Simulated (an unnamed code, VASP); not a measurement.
## One calculation of BP, two programs

```xyz
2
Lattice="0.0000 2.2661 2.2661 2.2661 0.0000 2.2661 2.2661 2.2661 0.0000" Properties=species:S:1:pos:R:3 pbc="T T T"
B     0.0000    0.0000    0.0000
P     3.3991    3.3991    3.3991
```

Alike in both runs: task relaxation of cell and atoms; functional LDA; k mesh 10 × 10 × 10; occupations gaussian, width 0.02 eV; no spin polarisation.

|  | VASP | unnamed code |
| --- | --- | --- |
| version | VASP 6.6.1 | unnamed code |
| potentials or method | VASP PAW LDA potentials, release 64 (B, P), cutoff 500 eV | scalar-relativistic, plane waves, PAW |
| valence electrons in the cell | 8 | 8 |

```csv
,VASP,unnamed code,unnamed code less VASP
"gap on the k mesh at the Fermi level, each at its own relaxed structure (eV)",1.15,1.15,-0.001
relaxed volume (Å³/atom),11.31,11.32,+0.007
relaxed cell length with the largest relative difference (Å),3.175,3.175,+0.0007
```

LDA's correlation is that of Perdew and Zunger in VASP and of Perdew and Wang (1992) in the unnamed code.

Run times:

- unnamed code: 4.2 s of wall time on 2 threads of an Intel Xeon Platinum 8488C (Sapphire Rapids), started by `dft run input.yaml --threads 2 --pin off --max-ram 5120MiB --backend cpu --events-out ev --progress --plain --runs-dir out`.

Each run was timed once on a shared host, so it is rough. The unnamed code's time covers its whole relaxation, of 7 steps. The unnamed code was a development build. These times show the scale of the cost.
